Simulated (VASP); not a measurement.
Wanted: the native input for a VASP 6.6.1 run.

```yaml
Task: single point
Functional: BLYP
Potentials_or_basis: VASP PAW PBE potentials, release 64 (Mg, Se)
Cutoff: 600 eV
k_mesh: 4 × 4 × 4
Occupations: gaussian, width 0.1 eV
Spin: no spin polarisation
Dipole_correction: no
Further_INCAR_settings: ALGO = Normal; EDIFF = 1e-06; NBANDS = 11
```

The structure of MgSe lies in POSCAR:

```
MgSe
1.0
    0.0000000000      2.9689276942      2.9689276942
    2.9689276942      0.0000000000      2.9689276942
    2.9689276942      2.9689276942      0.0000000000
Mg Se
1 1
Direct
    0.0000000000      0.0000000000      0.0000000000
    0.2500000000      0.2500000000      0.2500000000
```

The input as run:

INCAR

```
SYSTEM = MgSe
AGGAC    = 1.0          
AGGAX    = 1.0          
ALDAC    = 0.0          
ALDAX    = 1.0          
ALGO     = Normal         ! electronic algorithm
EDIFF    = 1E-6           ! SCF threshold, eV
ENCUT    = 600            ! plane-wave cutoff, eV
GGA      = B5             ! functional
GGA_COMPAT= .FALSE.      
ISIF     = 2              ! what is computed and relaxed
ISMEAR   = 0              ! smearing method
LASPH    = .TRUE.         ! aspherical terms in the spheres
LCHARG   = .FALSE.        ! write CHGCAR
LREAL    = .FALSE.        ! projectors in reciprocal space
LWAVE    = .FALSE.        ! write WAVECAR
NBANDS   = 11             ! bands
NELM     = 120            ! most SCF steps
PREC     = Accurate       ! precision mode
SIGMA    = 0.1            ! smearing width, eV
```

KPOINTS

```
k-points
0
G
  4 4 4
  0 0 0
```

Potentials or basis: VASP PAW PBE potentials, release 64 (Mg, Se).

Launch:

```bash
$ cat potpaw_PBE.64/Mg/POTCAR potpaw_PBE.64/Se/POTCAR > POTCAR
$ mpirun -np 1 vasp_std > vasp.out
```

It gave:

The pressure is 2.9 GPa and the band gap on the k mesh is 2.78 eV, direct.

Caveat: the k points lie up to 0.46 Å⁻¹ apart; the PAW data sets were made with another functional, which shifts forces and pressure a little.

Wall time 22 s on 1 thread of AMD EPYC 7R13 Processor (Zen 3) (shared host), peak memory 0.17 GiB.
